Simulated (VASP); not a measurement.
# SiO2 (P3_221) in VASP: further runs, part 2 of 2

VASP 6.6.1.

**3. Relaxation of cell and atoms, PBE+D3(BJ)**

Input file INCAR:

```
PREC = Accurate
ENCUT = 600
EDIFF = 1E-6
ISMEAR = 0
SIGMA = 0.02
LREAL = F
LASPH = T
NELM = 60
ALGO = Normal
ISIF = 3
LWAVE = F
LCHARG = F
GGA = PE
IVDW = 12
IBRION = 2
NSW = 100
EDIFFG = -0.005
```

Input file KPOINTS:

```
Automatic mesh
0
Gamma
  6 6 4
```

Input file POSCAR:

```
SiO2
1.0
    4.9135119915      0.0000000000      0.0000000000
   -2.4567559957      4.2552262065      0.0000000000
    0.0000000000      0.0000000000      5.4192203208
Si O
3 6
Direct
    0.4660032066      0.0000000000      0.6666666667
    0.0000000000      0.4660032066      0.3333333333
    0.5339967934      0.5339967934      0.0000000000
    0.2741059659      0.4100049914      0.2203543433
    0.5899950086     -0.1358990255      0.8870210100
    1.1358990255      0.7258940341      0.5536876767
    0.4100049914      0.2741059659      0.7796456567
   -0.1358990255      0.5899950086      0.1129789900
    0.7258940341      1.1358990255      0.4463123233
```

Potentials or basis: VASP PAW PBE potentials, release 64 (Si, O).

On the command line:

```sh
> cat potpaw_PBE.64/Si/POTCAR potpaw_PBE.64/O/POTCAR > POTCAR
> mpirun -np 1 vasp_std > vasp.out
```

OUTCAR:

```text
PREC = Accurate
   ENCUT = 600
   EDIFF = 1E-6
   ISMEAR = 0
   LREAL = F
   LASPH = T
   NELM = 60
   ISIF = 3
   GGA = PE
   IVDW = 12
   IBRION = 2
   NSW = 100
   EDIFFG = -0.005
 IVDW          = 12

 ion  position               nearest neighbor table
   1  0.466  0.000  0.667-   7 1.62   6 1.62   5 1.63   9 1.63   3 3.06   3 3.06   2 3.06   2 3.06

   2  0.000  0.466  0.333-   4 1.62   9 1.62   8 1.63   6 1.63   3 3.06   3 3.06   1 3.06   1 3.06

   3  0.534  0.534  0.000-   8 1.62   5 1.62   4 1.63   7 1.63   2 3.06   2 3.06   1 3.06   1 3.06

   4  0.274  0.410  0.220-   2 1.62   3 1.63
   5  0.590  0.864  0.887-   3 1.62   1 1.63
   6  0.136  0.726  0.554-   1 1.62   2 1.63
   7  0.410  0.274  0.780-   1 1.62   3 1.63
   8  0.864  0.590  0.113-   3 1.62   2 1.63
   9  0.726  0.136  0.446-   2 1.62   1 1.63

  LATTYP: Found a hexagonal cell.
 ALAT       =     4.9135119915
 C/A-ratio  =     1.1029219691

  Lattice vectors:

 A1 = (   4.9135119915,   0.0000000000,   0.0000000000)
 A2 = (  -2.4567559957,   4.2552262065,   0.0000000000)
 A3 = (   0.0000000000,   0.0000000000,   5.4192203208)

Analysis of symmetry for initial positions (statically):
=====================================================================
 Subroutine PRICEL returns:
 Original cell was already a primitive cell.

 Routine SETGRP: Setting up the symmetry group for a
 hexagonal supercell.

 Subroutine GETGRP returns: Found  6 space group operations
 (whereof  2 operations were pure point group operations)
 out of a pool of 24 trial point group operations.

The static configuration has the point symmetry C_2 .
 The point group associated with its full space group is D_3 .

Analysis of symmetry for dynamics (positions and initial velocities):
=====================================================================
 Subroutine PRICEL returns:
 Original cell was already a primitive cell.

 Routine SETGRP: Setting up the symmetry group for a
 hexagonal supercell.

 Subroutine GETGRP returns: Found  6 space group operations
 (whereof  2 operations were pure point group operations)
 out of a pool of 24 trial point group operations.

The dynamic configuration has the point symmetry C_2 .
 The point group associated with its full space group is D_3 .

 Subroutine INISYM returns: Found  6 space group operations
 (whereof  2 operations are pure point group operations),
 and found     1 'primitive' translations

----------------------------------------------------------------------------------------

                                     Primitive cell

  volume of cell :     113.3056

  direct lattice vectors                    reciprocal lattice vectors
     4.913511992  0.000000000  0.000000000     0.203520415  0.117502566  0.000000000
    -2.456755996  4.255226206  0.000000000     0.000000000  0.235005133  0.000000000
     0.000000000  0.000000000  5.419220321     0.000000000  0.000000000  0.184528390

  length of vectors
     4.913511992  4.913511992  5.419220321     0.235005133  0.235005133  0.184528390

  position of ions in fractional coordinates (direct lattice)
     0.466003207  0.000000000  0.666666667
     0.000000000  0.466003207  0.333333333
     0.533996793  0.533996793  0.000000000
     0.274105966  0.410004991  0.220354343
     0.589995009  0.864100974  0.887021010
     0.135899026  0.725894034  0.553687677
     0.410004991  0.274105966  0.779645657
     0.864100974  0.589995009  0.112978990
     0.725894034  0.135899026  0.446312323

  ion indices of the primitive-cell ions
   primitive index   ion index
                 1           1
                 2           2
                 3           3
                 4           4
                 5           5
                 6           6
                 7           7
                 8           8
                 9           9

----------------------------------------------------------------------------------------

 KPOINTS: Automatic mesh

Automatic generation of k-mesh.
 Grid dimensions read from file:
 generate k-points for:    6    6    4

 Generating k-lattice:

  Cartesian coordinates                     Fractional coordinates (reciprocal lattice)
     0.033920069  0.019583761  0.000000000     0.166666667  0.000000000  0.000000000
     0.000000000  0.039167522  0.000000000     0.000000000  0.166666667  0.000000000
     0.000000000  0.000000000  0.046132097     0.000000000  0.000000000  0.250000000

  Length of vectors
     0.039167522  0.039167522  0.046132097

  Shift w.r.t. Gamma in fractional coordinates (k-lattice)
     0.000000000  0.000000000  0.000000000

 Subroutine IBZKPT returns following result:
 ===========================================

 Found     24 irreducible k-points:

 Following reciprocal coordinates:
            Coordinates               Weight
  0.000000  0.000000  0.000000      1.000000
  0.166667 -0.000000  0.000000      6.000000
  0.333333  0.000000  0.000000      6.000000
  0.500000  0.000000  0.000000      3.000000
  0.166667  0.166667  0.000000      6.000000
  0.333333  0.166667  0.000000     12.000000
[... 16 lines left out ...]
  0.333333  0.166667  0.500000     12.000000
  0.333333  0.333333  0.500000      2.000000
   k-points           NKPTS =     24   k-points in BZ     NKDIM =     24   number of bands    NBANDS=     29
   number of dos      NEDOS =    301   number of ions     NIONS =      9
   total plane-waves  NPLWV =  76800
   dimension x,y,z NGX =    40 NGY =   40 NGZ =   48
   dimension x,y,z NGXF=    80 NGYF=   80 NGZF=   96
   ions per type =               3   6
   NGX,Y,Z   is equivalent  to a cutoff of  13.53, 13.53, 14.73 a.u.
   NGXF,Y,Z  is equivalent  to a cutoff of  27.07, 27.07, 29.45 a.u.
 SYSTEM =  unknown system
   PREC   = accura    normal or accurate (medium, high low for compatibility)
   ISTART =      0    job   : 0-new  1-cont  2-samecut
   ICHARG =      2    charge: 1-file 2-atom 10-const
   ISPIN  =      1    spin polarized calculation?
   LNONCOLLINEAR =      F non collinear calculations
   LSORBIT =      F    spin-orbit coupling
   LASPH  =      T    aspherical Exc in radial PAW
   ENCUT  =  600.0 eV  44.10 Ry    6.64 a.u.   9.81  9.81 10.82*2*pi/ulx,y,z
   NELM   =     60;   NELMIN=  2; NELMDL= -5     # of ELM steps
   EDIFF  = 0.1E-05   stopping-criterion for ELM
   LREAL  =      F    real-space projection
   EDIFFG = -.5E-02   stopping-criterion for IOM
   NSW    =    100    number of steps for IOM
   IBRION =      2    ionic relax: 0-MD 1-quasi-New 2-CG
   NFREE  =      1    steps in history (QN), initial steepest desc. (CG)
   ISIF   =      3    stress and relaxation
   ISYM   =      2    0-nonsym 1-usesym 2-fastsym
   POTIM  = 0.5000    time-step for ionic-motion
   TEBEG  =    0.0;   TEEND  =   0.0 temperature during run
   PSTRESS=    0.0 pullay stress
   NELECT =      48.0000    total number of electrons
   NUPDOWN=      -1.0000    fix difference up-down
   EMIN   =  10.00;   EMAX   =-10.00  energy-range for DOS
   EFERMI =   0.00;   METHOD = LEGACY
   ISMEAR =     0;   SIGMA  =   0.02  broadening in eV -4-tet -1-fermi 0-gaus
   EFERMI_NEDOS =   21; number of points for ismear=-14 and -15
   IALGO  =     38    algorithm
   IMIX   =      4    mixing-type and parameters
     AMIX     =   0.40;   BMIX     =  1.00
     AMIX_MAG =   1.60;   BMIX_MAG =  1.00
  volume/ion in A,a.u.               =      12.59        84.96
  Fermi-wavevector in a.u.,A,eV,Ry     =   1.229527  2.323469 20.568427  1.511737
  Thomas-Fermi vector in A             =   2.364411
   LORBIT       =      0    0 simple, 1 ext, 2 COOP (PROOUT), +10 PAW based schemes
   GGA     = PE    functional components
   LHFCALC =     F    Hartree Fock is set to
   AEXX    =    0.0000 exact exchange contribution
   IVDW    =    12    specifies the selected vdW correction
   LEPSILON=     F    determine dielectric tensor
   LRPA    =     F    only Hartree local field effects (RPA)
 conjugate gradient relaxation of ions
 non-spin polarized calculation
 Gauss-broadening in eV      SIGMA  =   0.02
  energy-cutoff  :      600.00
  volume of cell :      113.31
 maximum number of plane-waves:      3800
 NGX is ok and might be reduce to    40
   NGX = 19   NGY = 19   NGZ = 21

--------------------------------------- Ionic step        1  -------------------------------------------

 number of electron      47.9999987 magnetization

 Free energy of the ion-electron system (eV)
  ---------------------------------------------------
  ext. energy  EPLUGINS =         0.00000000
  ---------------------------------------------------
  free energy    TOTEN  =       -71.10796345 eV

  energy without entropy =      -71.10796345  energy(sigma->0) =      -71.10796345

------------------------ aborting loop because EDIFF is reached ----------------------------------------

 Edisp (eV)   -1.28612

 E8    (eV) :    -0.4365
[... 179 lines left out ...]
--------------------------------------- Ionic step        5  -------------------------------------------

 number of electron      47.9999986 magnetization

 Free energy of the ion-electron system (eV)
  ---------------------------------------------------
  ext. energy  EPLUGINS =         0.00000000
  ---------------------------------------------------
  free energy    TOTEN  =       -71.10811116 eV

  energy without entropy =      -71.10811116  energy(sigma->0) =      -71.10811116

 E-fermi :   1.2333     XC(G=0):  -9.2422

 val. band max:        1.0924077102   @ k =   0.3333   0.3333   0.0000
 cond. band min:       6.9366030267   @ k =   0.0000   0.0000   0.0000
 fundamental gap:      5.8441953165
 Fermi energy:         1.2332543959

 k-point     1 :       0.0000    0.0000    0.0000
  band No.  band energies     occupation
      1     -18.2263      2.00000
      2     -16.7263      2.00000
      3     -16.7263      2.00000
      4     -16.0778      2.00000
      5     -16.0778      2.00000
      6     -16.0731      2.00000
[... 797 lines left out ...]
  FREE ENERGIE OF THE ION-ELECTRON SYSTEM (eV)
  ---------------------------------------------------
  free  energy   TOTEN  =       -72.3941513959 eV

  energy  without entropy=      -72.3941513959  energy(sigma->0) =      -72.39415140

 reached required accuracy - stopping structural energy minimisation
```

Wall time 2.5 min (1 thread of Intel Xeon Platinum 8259CL at 2.50GHz (Skylake/Cascade Lake), shared host); peak memory 0.31 GiB.

Results:

```
Free energy                  : -72.3942 eV
Energy gained by relaxing    : 0.0 meV/atom
Ionic steps                  : 5
Pressure after relaxing      : 0.0 GPa
Largest force after relaxing : 0.004 eV/Å
Band gap on the k mesh       : 5.84 eV, indirect (least direct gap 6.12 eV)
Dispersion energy per atom   : -0.143 eV
```

Forces on the atoms (eV/Å):
```
Si  -0.002  0.000  0.000
Si   0.001 -0.002  0.000
Si   0.001  0.002  0.000
O    0.002 -0.001  0.004
O    0.000  0.002  0.004
O   -0.002 -0.001  0.004
O   -0.002  0.001 -0.004
O    0.002  0.001 -0.004
O    0.000 -0.002 -0.004
```

Final structure:
```
Si O
1.0
     4.91317    0.00000    0.00000
    -2.45659    4.25493    0.00000
     0.00000    0.00000    5.42018
Si O
3 6
Direct
  0.46573 0.00000 0.66667
  0.00000 0.46573 0.33333
  0.53427 0.53427 0.00000
  0.27432 0.41023 0.22027
  0.58977 0.86409 0.88694
  0.13591 0.72568 0.55360
  0.41023 0.27432 0.77973
  0.86409 0.58977 0.11306
  0.72568 0.13591 0.44640
```

A k mesh can miss the band edges. A hybrid or GW would open this gap; PBE tends to underestimate it.

**4. Relaxation of cell and atoms, PBE+D3(BJ)**

INCAR is that of step 3.

KPOINTS is that of step 3.

Input file POSCAR:

```
SiO2
1.0
    4.9135120323      0.0000000000      0.0000000000
   -2.4567560161      4.2552262418      0.0000000000
    0.0000000000      0.0000000000      5.4192203622
Si O
3 6
Direct
    0.4660032146      0.0000000000      0.6666666667
    0.0000000000      0.4660032146      0.3333333333
    0.5339967854      0.5339967854      0.0000000000
    0.2741059497      0.4100049861      0.2203543346
    0.5899950139     -0.1358990364      0.8870210013
    1.1358990364      0.7258940503      0.5536876680
    0.4100049861      0.2741059497      0.7796456654
   -0.1358990364      0.5899950139      0.1129789987
    0.7258940503      1.1358990364      0.4463123320
```

On the command line:

```sh
> cat potpaw_PBE.64/Si/POTCAR potpaw_PBE.64/O/POTCAR > POTCAR
> mpirun -np 1 vasp_std > vasp.out
```

Wall time 4.7 min (1 thread of Intel Xeon Platinum 8259CL at 2.50GHz (Skylake/Cascade Lake), shared host); peak memory 0.31 GiB.

Results (log left out):

```
Free energy                  : -72.3942 eV
Energy gained by relaxing    : 0.0 meV/atom
Ionic steps                  : 5
Pressure after relaxing      : 0.0 GPa
Largest force after relaxing : 0.004 eV/Å
Band gap on the k mesh       : 5.84 eV, indirect (least direct gap 6.12 eV)
Dispersion energy per atom   : -0.143 eV
```

Forces on the atoms (eV/Å):
```
Si  -0.002  0.000  0.000
Si   0.001 -0.002  0.000
Si   0.001  0.002  0.000
O    0.002 -0.001  0.004
O    0.000  0.002  0.004
O   -0.002 -0.001  0.004
O   -0.002  0.001 -0.004
O    0.002  0.001 -0.004
O    0.000 -0.002 -0.004
```

Final structure:
```
CELL_PARAMETERS angstrom
4.91317 0.00000 0.00000
-2.45659 4.25493 0.00000
0.00000 0.00000 5.42018
ATOMIC_POSITIONS crystal
Si 0.46573 0.00000 0.66667
Si 0.00000 0.46573 0.33333
Si 0.53427 0.53427 0.00000
O 0.27432 0.41023 0.22027
O 0.58977 0.86409 0.88694
O 0.13591 0.72568 0.55360
O 0.41023 0.27432 0.77973
O 0.86409 0.58977 0.11306
O 0.72568 0.13591 0.44640
```

Levels at points of the mesh, in eV from the valence-band top:
```tsv
k point	band 20	band 21	band 22	band 23	band 24	band 25	band 26	band 27	band 28	band 29
(0.00, 0.00, 0.00)	-1.02	-1.02	-0.81	-0.28	-0.28	5.84	9.19	9.19	9.77	9.77
(0.50, 0.00, 0.00)	-1.06	-0.98	-0.71	-0.27	-0.05	8.11	8.87	9.48	9.53	10.56
(0.00, 0.00, 0.50)	-1.41	-1.23	-0.28	-0.28	-0.07	7.81	7.81	9.05	9.57	9.57
(0.50, 0.00, 0.50)	-1.07	-0.87	-0.86	-0.57	-0.16	8.62	9.17	9.57	9.79	10.12
```

A k mesh can miss the band edges.
